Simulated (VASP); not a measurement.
Here is a VASP 6.6.1 calculation.

The input INCAR:

```
SYSTEM = H9C36F2
ALGO     = Normal         ! electronic algorithm
EDIFF    = 1E-7           ! SCF threshold, eV
ENCUT    = 520            ! plane-wave cutoff, eV
GGA      = PS             ! functional
ISIF     = 2              ! what is computed and relaxed
ISMEAR   = -1             ! smearing method
ISPIN    = 2              ! spin polarisation
LASPH    = .TRUE.         ! aspherical terms in the spheres
LCHARG   = .FALSE.        ! write CHGCAR
LORBIT   = 11             ! projections on sites
LREAL    = Auto         
LUSENCCL = .FALSE.      
LWAVE    = .FALSE.        ! write WAVECAR
MAGMOM   = 0 0 0 0 0 0 0 0 0 0 0 0 0 0 0 0 0 0 0 0 0 0 0 0 0 0 0 0 0 0 0 0 0 0 0 0 0 0 0 0 0 0 0 0 0 1 0 ! initial moments
NBANDS   = 116            ! bands
NELM     = 150            ! most SCF steps
PREC     = Accurate       ! precision mode
SIGMA    = 0.02           ! smearing width, eV
```

KPOINTS

```
k-points
0
G
  2 2 1
  0 0 0
```

File POSCAR:

```
H9C36F2
1.0
    7.5731140000      0.0000000000      0.0000000000
    3.7865570000      6.5585090000      0.0000000000
    0.0000000000      0.0000000000     16.6764260000
H C F
9 36 2
Direct
    0.1111147742      0.1111075703      0.0599648870
    0.4444518928      0.1111075703      0.0599648870
    0.7777758069      0.1111075703      0.0599648870
    0.1111143543      0.4444455287      0.0599648870
    0.4444382683      0.4444455287      0.0599648870
    0.7777753870      0.4444455287      0.0599648870
    0.1111139344      0.7777834871      0.0599648870
    0.4444378485      0.7777834871      0.0599648870
    0.7777749671      0.7777834871      0.0599648870
    0.1111147742      0.1111075703      0.1259262626
    0.4444518928      0.1111075703      0.1259262626
    0.7777758069      0.1111075703      0.1259262626
    0.1111143543      0.4444455287      0.1259262626
    0.4444382683      0.4444455287      0.1259262626
    0.7777753870      0.4444455287      0.1259262626
    0.1111139344      0.7777834871      0.1259262626
    0.4444378485      0.7777834871      0.1259262626
    0.7777749671      0.7777834871      0.1259262626
   -0.1111075703      0.2222151407      0.1568261689
    0.2222295483      0.2222151407      0.1568261689
    0.5555534624      0.2222151407      0.1568261689
   -0.1111079902      0.5555530990      0.1568261689
    0.2222291285      0.5555530990      0.1568261689
    0.5555530425      0.5555530990      0.1568261689
   -0.1111084100      0.8888910574      0.1568261689
    0.2222155040      0.8888910574      0.1568261689
    0.5555526227      0.8888910574      0.1568261689
   -0.1113705678      0.2220016775      0.2540172577
    0.2227721786      0.2216052459      0.2534655807
    0.5558603058      0.2219711828      0.2531957387
   -0.1120946903      0.5566814043      0.2539692857
    0.2222420397      0.5563459622      0.2531957387
    0.5552352912      0.5564526937      0.2535135526
   -0.1111551002      0.8887995732      0.2535855105
    0.2227769198      0.8882964101      0.2536274859
    0.5557935897      0.8882506679      0.2534415947
    0.0004797447     -0.0008538526      0.2765760481
    0.3339353042     -0.0011435526      0.2769658199
    0.6668612912     -0.0004269263      0.2766839849
   -0.0000360948      0.3336734005      0.2762042658
    0.3336590436      0.3337496373      0.2771157321
    0.6660108503      0.3338716162      0.2765220797
   -0.0000798133      0.6673620483      0.2768398936
    0.3333493369      0.6670723483      0.2768099112
    0.6659667311      0.6672705641      0.2766300165
    0.1499781277      0.3563919787      0.4288928575
    0.3664048576      0.3381103845      0.4368082226
```

Potentials or basis: VASP PAW PBE potentials, release 64 (H, C, F).

Command:

```bash
$ cat potpaw_PBE.64/H/POTCAR potpaw_PBE.64/C/POTCAR potpaw_PBE.64/F/POTCAR > POTCAR
$ mpirun -np 1 vasp_std > vasp.out
```

(1) Estimate the site moments.

(2) Estimate the largest force.

## Answers

(1) H -0.00, +0.00 (each value once); C -0.00, +0.01, -0.01, +0.00, +0.03, +0.04, -0.03, -0.02, -0.40, +0.42, +0.43, +0.38, +0.41, -0.42, -0.41 (each value once); F +0.24, +0.25 μB.

(2) 2.242 eV/Å.

Caveat: the k points lie up to 0.48 Å⁻¹ apart; a moment this small can come from the mesh or the smearing; there is no dipole correction, which matters where the two faces differ; the PAW data sets were made with another functional, which shifts forces and pressure a little.

Cost: the PBEsol single point behind this (47 atoms in its input) took 8.5 min on one NVIDIA H100 GPU, with one MPI rank of AMD EPYC 7R13 (Zen 3). The host and GPU were shared with other jobs.
